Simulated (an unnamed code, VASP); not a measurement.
# One calculation of SiO2, two programs

```
CELL_PARAMETERS angstrom
4.11412 0.00000 0.00000
0.00000 5.08125 0.00000
0.00000 0.00000 4.52716
ATOMIC_POSITIONS crystal
Si 0.50000 0.34769 0.75000
Si 0.00000 0.15231 0.25000
Si 0.50000 0.65231 0.25000
Si 0.00000 0.84769 0.75000
O 0.26910 0.61758 0.57997
O 0.76910 0.88242 0.42003
O 0.23090 0.88242 0.07997
O 0.73090 0.61758 0.92003
O 0.26910 0.38242 0.07997
O 0.76910 0.11758 0.92003
O 0.23090 0.11758 0.57997
O 0.73090 0.38242 0.42003
```

Alike in both runs: task single point; functional LDA; k mesh 4 × 4 × 4; occupations gaussian, width 0.1 eV; no spin polarisation.

```csv
,VASP,unnamed code
version,VASP 6.6.1,unnamed code
potentials or method,"VASP PAW LDA potentials, release 64 (Si, O)","scalar-relativistic, plane waves, PAW"
plane-wave cutoff (eV),600,420
valence electrons in the cell,64,64
```

|  | VASP | unnamed code | unnamed code less VASP |
| --- | --- | --- | --- |
| gap on the k mesh at the Fermi level (eV) | 5.27 | 5.27 | -0.007 |
| least direct gap on the mesh (eV) | 5.27 | 5.27 | -0.007 |
| pressure (GPa) | -13.9 | -14.4 | -0.50 |
| traceless stress, the component that is largest in VASP (GPa) | -0.07 | -0.34 | -0.268 |
| rms of the force components (eV/Å) | 0.055 | 0.064 | +0.0096 |

LDA's correlation is that of Perdew and Zunger in VASP and of Perdew and Wang (1992) in the unnamed code. Atom by atom the forces differ by 0.014 eV/Å (rms over components).

Cost of the runs:

|  | VASP | unnamed code |
| --- | --- | --- |
| wall time | not given | 2.6 s |
| run on | 1 core | 2 threads |
| processor | virtual AMD Turin | Arm Neoverse V2 |
| launch command | `mpirun -np 1 vasp_std > vasp.out` | `dft run input.yaml --threads 2 --pin off --max-ram 5120MiB --backend cpu --events-out ev --progress --plain --runs-dir out` |

Each time is that of a single run on a shared host, so it is rough. A time includes anything else that the run computed. The unnamed code was a development build.
